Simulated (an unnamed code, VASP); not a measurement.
Ta in VASP and in the unnamed code

```
Ta
1.0
    -1.72577    1.72577    1.79215
     1.72577   -1.72577    1.79215
     1.72577    1.72577   -1.79215
Ta
1
Direct
  0.00000 0.00000 0.00000
```

Change from the starting cell: strain +0.040 along x and y, +0.080 along z, atoms carried along.

Alike in both runs: task single point; functional PBE; k mesh 26 × 26 × 26; occupations gaussian, width 0.15 eV; no spin polarisation.

```csv
,VASP,unnamed code
version,VASP 6.6.1,unnamed code
potentials or method,"VASP PAW PBE potentials, release 64 (Ta_pv)","scalar-relativistic, plane waves, PAW"
plane-wave cutoff (eV),520,420
valence electrons in the cell,11,13
```

The unnamed code gave:

```
gap on the k mesh at the Fermi level (eV)                     : none
pressure (GPa)                                                : -22.3
traceless stress, the component that is largest in VASP (GPa) : -1.46
```

Estimate VASP's values.

gap on the k mesh at the Fermi level (eV): none; pressure (GPa): -22.4; traceless stress, the component that is largest in VASP (GPa): -1.46.

A gap of «none» marks a metal or a gap that the smearing closes. With one functional, cell and mesh, what is left measures potentials, basis and numerics. VASP's potentials hold 11 valence electrons a cell and the unnamed code's 13, so a difference there can come from the potentials and not from the codes.

Spin-orbit coupling is off throughout.

Run times:

|  | VASP | unnamed code |
| --- | --- | --- |
| wall time | not given | 25 s |
| run on | 1 core | 2 threads |
| processor | Intel Xeon Platinum 8488C (Sapphire Rapids) | Intel Xeon at 2.5 GHz (Skylake/Cascade Lake) |
| launch command | `mpirun -np 1 vasp_std > vasp.out` | `dft run input.yaml --threads 2 --pin off --max-ram 5120MiB --backend cpu --events-out ev --progress --plain --runs-dir out` |

Each time is that of a single run on a host shared with other jobs, which can slow it. A run may also have computed things that aren't shown. The unnamed code was a development build.
